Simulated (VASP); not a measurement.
# Mg in VASP: single point with PBE

Aim: the single point of Mg with PBE.

All numbers are computed with VASP 6.6.1; they aren't measurements. Logs are shortened: lines on timing, memory, paths and dates and some standing lists are left out, and cuts for length are marked.

### 1 The cell of the first run

The cell holds a sublattice, 1 atom: a = 5.753 Å, b = 5.753 Å, c = 5.753 Å, α = 60.00°, β = 60.00°, γ = 60.00°.

### 2 Single point, PBE

Contents of INCAR:

```
SYSTEM = Mg
PREC = Accurate ; ENCUT = 520
EDIFF = 1E-6 ; ISMEAR = 0
SIGMA = 0.1 ; LREAL = .False.
LASPH = .True. ; NELM = 120
ALGO = Normal ; ISIF = 2
LWAVE = .False. ; LCHARG = .False.
GGA = PE ; NBANDS = 7
GGA_COMPAT = .False.
```

Contents of KPOINTS:

```
Automatic mesh
0
Gamma
  6 6 6
  0 0 0
```

Contents of POSCAR:

```
Mg
1.0
    0.0000000000      4.0680120000      4.0680120000
    4.0680120000      0.0000000000      4.0680120000
    4.0680120000      4.0680120000      0.0000000000
Mg
1
Direct
    0.5000000000      0.5000000000      0.5000000000
```

Potentials or basis: VASP PAW PBE potentials, release 64 (Mg).

Started as:

```
$ cat potpaw_PBE.64/Mg/POTCAR > POTCAR
$ mpirun -np 1 vasp_std > vasp.out
```

OUTCAR:

```text
SYSTEM = Mg
   PREC = Accurate
   ENCUT = 520
   EDIFF = 1E-6
   ISMEAR = 0
   LREAL = .False.
   LASPH = .True.
   NELM = 120
   ISIF = 2
   GGA = PE

 ion  position               nearest neighbor table
   1  0.500  0.500  0.500-

  LATTYP: Found a face centered cubic cell.
 ALAT       =     8.1360240000

  Lattice vectors:

 A1 = (   0.0000000000,   4.0680120000,   4.0680120000)
 A2 = (   4.0680120000,   0.0000000000,   4.0680120000)
 A3 = (   4.0680120000,   4.0680120000,   0.0000000000)

Analysis of symmetry for initial positions (statically):
=====================================================================
 Subroutine PRICEL returns:
 Original cell was already a primitive cell.

 Routine SETGRP: Setting up the symmetry group for a
 face centered cubic supercell.

 Subroutine GETGRP returns: Found 48 space group operations
 (whereof 48 operations were pure point group operations)
 out of a pool of 48 trial point group operations.

The static configuration has the point symmetry O_h .

Analysis of symmetry for dynamics (positions and initial velocities):
=====================================================================
 Subroutine PRICEL returns:
 Original cell was already a primitive cell.

 Routine SETGRP: Setting up the symmetry group for a
 face centered cubic supercell.

 Subroutine GETGRP returns: Found 48 space group operations
 (whereof 48 operations were pure point group operations)
 out of a pool of 48 trial point group operations.

The dynamic configuration has the point symmetry O_h .

 Subroutine INISYM returns: Found 48 space group operations
 (whereof 48 operations are pure point group operations),
 and found     1 'primitive' translations

----------------------------------------------------------------------------------------

                                     Primitive cell

  volume of cell :     134.6408

  direct lattice vectors                    reciprocal lattice vectors
     0.000000000  4.068012000  4.068012000    -0.122910159  0.122910159  0.122910159
     4.068012000  0.000000000  4.068012000     0.122910159 -0.122910159  0.122910159
     4.068012000  4.068012000  0.000000000     0.122910159  0.122910159 -0.122910159

  length of vectors
     5.753037742  5.753037742  5.753037742     0.212886639  0.212886639  0.212886639

  position of ions in fractional coordinates (direct lattice)
     0.500000000  0.500000000  0.500000000

  ion indices of the primitive-cell ions
   primitive index   ion index
[... 65 lines left out ...]
   LREAL  =      F    real-space projection
   EDIFFG = 0.1E-04   stopping-criterion for IOM
   NSW    =      0    number of steps for IOM
   IBRION =     -1    ionic relax: 0-MD 1-quasi-New 2-CG
   NFREE  =      0    steps in history (QN), initial steepest desc. (CG)
   ISIF   =      2    stress and relaxation
   ISYM   =      2    0-nonsym 1-usesym 2-fastsym
   POTIM  = 0.5000    time-step for ionic-motion
   TEBEG  =    0.0;   TEEND  =   0.0 temperature during run
   PSTRESS=    0.0 pullay stress
   NELECT =       2.0000    total number of electrons
   NUPDOWN=      -1.0000    fix difference up-down
   EMIN   =  10.00;   EMAX   =-10.00  energy-range for DOS
   EFERMI =   0.00;   METHOD = LEGACY
   ISMEAR =     0;   SIGMA  =   0.10  broadening in eV -4-tet -1-fermi 0-gaus
   EFERMI_NEDOS =   21; number of points for ismear=-14 and -15
   IALGO  =     38    algorithm
   IMIX   =      4    mixing-type and parameters
     AMIX     =   0.40;   BMIX     =  1.00
     AMIX_MAG =   1.60;   BMIX_MAG =  1.00
  volume/ion in A,a.u.               =     134.64       908.60
  Fermi-wavevector in a.u.,A,eV,Ry     =   0.402432  0.760486  2.203485  0.161952
  Thomas-Fermi vector in A             =   1.352696
   LORBIT       =      0    0 simple, 1 ext, 2 COOP (PROOUT), +10 PAW based schemes
   GGA     = PE    functional components
   LHFCALC =     F    Hartree Fock is set to
   AEXX    =    0.0000 exact exchange contribution
   IVDW    =     0    specifies the selected vdW correction
   LEPSILON=     F    determine dielectric tensor
   LRPA    =     F    only Hartree local field effects (RPA)
 non-spin polarized calculation
 Gauss-broadening in eV      SIGMA  =   0.10
  energy-cutoff  :      520.00
  volume of cell :      134.64
 maximum number of plane-waves:      3695
 NGX is ok and might be reduce to    48
   NGX = 21   NGY = 21   NGZ = 21

 number of electron       2.0000000 magnetization

 Free energy of the ion-electron system (eV)
  ---------------------------------------------------
  ext. energy  EPLUGINS =         0.00000000
  ---------------------------------------------------
  free energy    TOTEN  =        -0.06268670 eV

  energy without entropy =       -0.06268670  energy(sigma->0) =       -0.06268670

 E-fermi :  -2.7557     XC(G=0):  -3.7862

 val. band max:       -3.1918363840   @ k =  -0.3333   0.5000   0.1667
 cond. band min:      -1.2501011688   @ k =   0.5000   0.0000   0.0000
 fundamental gap:      1.9417352152
 Fermi energy:        -2.7556798814

 k-point     1 :       0.0000    0.0000    0.0000
  band No.  band energies     occupation
      1      -4.2097      2.00000
      2       1.4099      0.00000
      3       1.4099      0.00000
      4       1.4099      0.00000
      5       2.6747      0.00000
      6       3.8287      0.00000
      7       3.8287      0.00000
[... 141 lines left out ...]
 k-point    16 :      -0.3333    0.5000    0.1667
  band No.  band energies     occupation
      1      -3.1918      2.00000
      2      -0.7824      0.00000
      3      -0.1698      0.00000
      4       0.0516      0.00000
      5       2.6626      0.00000
      6       3.1295      0.00000
      7       4.9241      0.00000

------------------------ aborting loop because EDIFF is reached ----------------------------------------

  FORCE on cell =-STRESS in cart. coord.  units (eV):
  Direction    XX          YY          ZZ          XY          YZ          ZX
  --------------------------------------------------------------------------------------
  -------------------------------------------------------------------------------------
  Total       -0.1624029     -0.1624029     -0.1624029     -0.0000000      0.0000000     -0.0000000
  in kB       -1.9325368     -1.9325368     -1.9325368     -0.0000000      0.0000000     -0.0000000
  external PRESSURE =      -1.9325368 kB  Pullay stress =       0.0000000 kB

 VOLUME and BASIS-vectors are now :
 -----------------------------------------------------------------------------
  energy-cutoff  :      520.00
  volume of cell :      134.64
      direct lattice vectors                 reciprocal lattice vectors
     0.000000000  4.068012000  4.068012000    -0.122910159  0.122910159  0.122910159
     4.068012000  0.000000000  4.068012000     0.122910159 -0.122910159  0.122910159
     4.068012000  4.068012000  0.000000000     0.122910159  0.122910159 -0.122910159

 POSITION                                       TOTAL-FORCE (eV/Angst)
 -----------------------------------------------------------------------------------
      4.06801      4.06801      4.06801         0.000000      0.000000      0.000000
 -----------------------------------------------------------------------------------
    total drift:                                0.000000     -0.000000      0.000000

  FREE ENERGIE OF THE ION-ELECTRON SYSTEM (eV)
  ---------------------------------------------------
  free  energy   TOTEN  =        -0.0626866972 eV

  energy  without entropy=       -0.0626866972  energy(sigma->0) =       -0.06268670
```

stdout:

```text
POSCAR found type information on POSCAR Mg
 POSCAR found :  1 types and       1 ions
 scaLAPACK will be used
 LDA part: xc-table for (Slater+PW92), standard interpolation
 POSCAR, INCAR and KPOINTS ok, starting setup
 FFT: planning ... GRIDC
 FFT: planning ... GRID_SOFT
 FFT: planning ... GRID
 WAVECAR not read
 entering main loop
```

Run time: 22 s. Hardware: 1 thread of Intel Xeon Platinum 8259CL at 2.50GHz (Skylake/Cascade Lake), shared host; peak memory 0.3 GiB.

Results:

| Property | Result |
| --- | --- |
| Free energy | -0.0627 eV |
| Pressure | -0.2 GPa |
| Band gap on the k mesh | 1.94 eV (least direct gap 2.21 eV) |

Levels at points of the mesh, in eV from the valence-band top:
```
           k point  band 1  band 2  band 3  band 4  band 5
(0.00, 0.00, 0.00)   -1.02    4.60    4.60    4.60    5.87
(0.50, 0.00, 0.00)   -0.28    1.94    4.28    4.28    5.70
(0.50, 0.50, 0.00)   -0.02    2.19    3.59    3.59    4.95
```
